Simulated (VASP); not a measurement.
A run of VASP 6.6.1:

Contents of INCAR:

```
  ALGO = Normal
  EDIFF = 1E-6
  ENCUT = 520
  GGA = PS
  ISIF = 2
  ISMEAR = -1
  ISPIN = 2
  LASPH = T
  LCHARG = F
  LMAXMIX = 4
  LORBIT = 11
  LREAL = Auto
  LWAVE = F
  MAGMOM = 0 0 0 0 0 0.8 0.8 0.8 0.8 0 0 0 0 0 0 0 0
  NBANDS = 84
  NELM = 150
  PREC = Accurate
  SIGMA = 0.05
```

KPOINTS

```
k-points
0
Gamma
  2 2 1
```

File POSCAR:

```
K5Ni4O8
1.0
    3.0502000000     -4.5652000000      0.0000000000
    3.0502000000      4.5652000000      0.0000000000
    0.0000000000      0.0000000000     10.6656000000
K Ni O
5 4 8
Direct
    0.3121972852      0.7139321489      0.2422179718
    0.6771598613      0.2990384208      0.7626950195
    0.6686649882      0.3631362052      0.0275652565
    0.3181460464      0.6223824435      0.5748856136
    0.6668951927      0.3905436638      0.3858948395
    0.0125120187     -0.0164461869      0.0162016202
   -0.0139841403      0.0120826257      0.5015376538
    0.9406088561      0.0509654669      0.2575195020
    0.0719640900      0.9418054989      0.7585696070
    0.8887108375      0.7364940671      0.8863448845
    0.1073470157      0.2717428801      0.3740342784
    0.7989061213      0.8067918657      0.1502681518
    0.2324256410      0.1250918988      0.6209683468
    0.1438626830      0.2349649348      0.1283940894
    0.8623000494      0.7323166971      0.6233873387
    0.2188518902      0.1618116729      0.8849853735
    0.7260274678      0.8758347052      0.3967615512
```

Potentials or basis: VASP PAW PBE potentials, release 64 (K_sv, Ni, O).

The run is started by

```sh
$ cat potpaw_PBE.64/K_sv/POTCAR potpaw_PBE.64/Ni/POTCAR potpaw_PBE.64/O/POTCAR > POTCAR
$ mpirun -np 1 vasp_std > vasp.out
```

Hardware: 1 thread of Intel Xeon 8481C, on a shared host.

Estimate the wall time of this run.

Run time: 16 min on 1 thread of Intel Xeon 8481C (shared host), peak memory 0.55 GiB. Counts: scf iterations 31, k points 4.
